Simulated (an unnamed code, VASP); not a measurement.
# Ca4Au in VASP and in the unnamed code

```xyz
5
Lattice="-3.5882 3.5882 3.5882 3.5882 -3.5882 3.5882 3.5882 3.5882 -3.5882" Properties=species:S:1:pos:R:3 pbc="T T T"
Ca    1.7941   -1.7941    1.7941
Ca    1.7941    1.7941    1.7941
Ca    1.7941    1.7941   -1.7941
Ca   -1.7941    1.7941    1.7941
Au    0.0000    0.0000    0.0000
```

Change from the starting cell: species swapped into the GeF4 type (I-43m, No. 217).

Alike in both runs: functional PBE; k mesh 8 × 8 × 8; occupations gaussian, width 0.1 eV; no spin polarisation.

The unnamed code relaxed the structure, and its values are those at the end. VASP's run is a single point on that final structure, the one shown.

|  | VASP | unnamed code |
| --- | --- | --- |
| version | VASP 6.6.1 | unnamed code |
| potentials or method | VASP PAW PBE potentials, release 64 (Ca_sv, Au) | scalar-relativistic, plane waves, PAW |
| plane-wave cutoff (eV) | 520 | 420 |
| valence electrons in the cell | 51 | 59 |

|  | VASP | unnamed code | unnamed code less VASP |
| --- | --- | --- | --- |
| gap on the k mesh at the Fermi level (eV) | none | none | - |
| pressure (GPa) | 0.0 | 0.0 | -0.01 |

A gap of «none» marks a metal or a gap that the smearing closes. With one functional, cell and mesh, what is left measures potentials, basis and numerics. VASP's potentials hold 51 valence electrons a cell and the unnamed code's 59, so a difference there can come from the potentials and not from the codes.

Neither program's run includes spin-orbit coupling.

Cost of the runs:

- unnamed code: 32 s of wall time on 1 thread of an Arm Neoverse V2, started by `dft run input.yaml --threads 1 --pin off --max-ram 2560MiB --backend cpu --events-out ev --progress --plain --runs-dir out`.

Each time is that of a single run on a shared host, so it is rough. The unnamed code's time covers its whole relaxation, of 4 steps. The unnamed code was a development build.
